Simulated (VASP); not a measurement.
Al6N:

```
Al N
1.0
     5.21227    0.00000    0.00000
     0.00000    5.21227    0.00000
     0.00000    0.00000    4.53353
Al N
6 1
Direct
  0.69102 0.00000 0.50000
  0.30898 0.00000 0.50000
  0.00000 0.69102 0.50000
  0.00000 0.30898 0.50000
  0.00000 0.50000 0.00000
  0.50000 0.00000 0.00000
  0.50000 0.50000 0.50000
```

The cell was generated, and may not be a known phase.

* Program: VASP 6.6.1
* Task: relaxation of cell and atoms
* Functional: PBE
* Potentials or basis: VASP PAW PBE potentials, release 64 (Al, N)
* Cutoff: 600 eV
* k mesh: 3 × 3 × 4
* Occupations: gaussian, width 0.2 eV
* Spin: no spin polarisation

At the start: pressure 25.8 GPa; volume 17.60 Å³/atom.

Task: How do energy, volume and symmetry change on relaxing?

Result: Over 9 steps the energy falls by 548.7 meV/atom and the volume is 23.99 Å³/atom (+36.3 %); space group P4/mmm (No. 123, to 0.1 Å) before and after.

The path:
```
step  energy change (eV)  largest force (eV/Å)  pressure (GPa)  volume (Å³)
   1              0.0000                4.4668           25.78       123.17
   2             -2.3845                3.8848           -0.15       180.33
   3             -3.0110                2.8632            5.41       153.97
   4             -3.7043                0.6377           -2.41       180.19
   5             -3.8142                0.0628           -0.87       171.96
   6             -3.8141                0.1004           -0.79       171.59
   7             -3.8355                0.0519           -0.10       168.68
   8             -3.8374                0.1088            0.20       167.61
   9             -3.8410                0.0283            0.14       167.91
```

Final structure:
```xyz
7
Lattice="6.0438 0.0000 0.0000 0.0000 6.0438 0.0000 0.0000 0.0000 4.5968" Properties=species:S:1:pos:R:3 pbc="T T T"
Al    4.2662    6.0438    2.2984
Al    1.7776    6.0438    2.2984
Al    0.0000    4.2662    2.2984
Al    0.0000    1.7776    2.2984
Al    0.0000    3.0219    0.0000
Al    3.0219    6.0438    0.0000
N     3.0219    3.0219    2.2984
```

Caveat: the k points lie up to 0.35 Å⁻¹ apart in the final cell, too coarse for converged energies and pressures of a metal; the volume moved by over 15 % at a fixed basis, so the end points are rough.

The PBE cell relaxation behind this (7 atoms in its input) needed 6.1 min of wall time on one MPI rank of Intel Xeon 8481C. Launch command: `mpirun -np 1 vasp_std > vasp.out`. The host was shared with other jobs, which can slow a run.
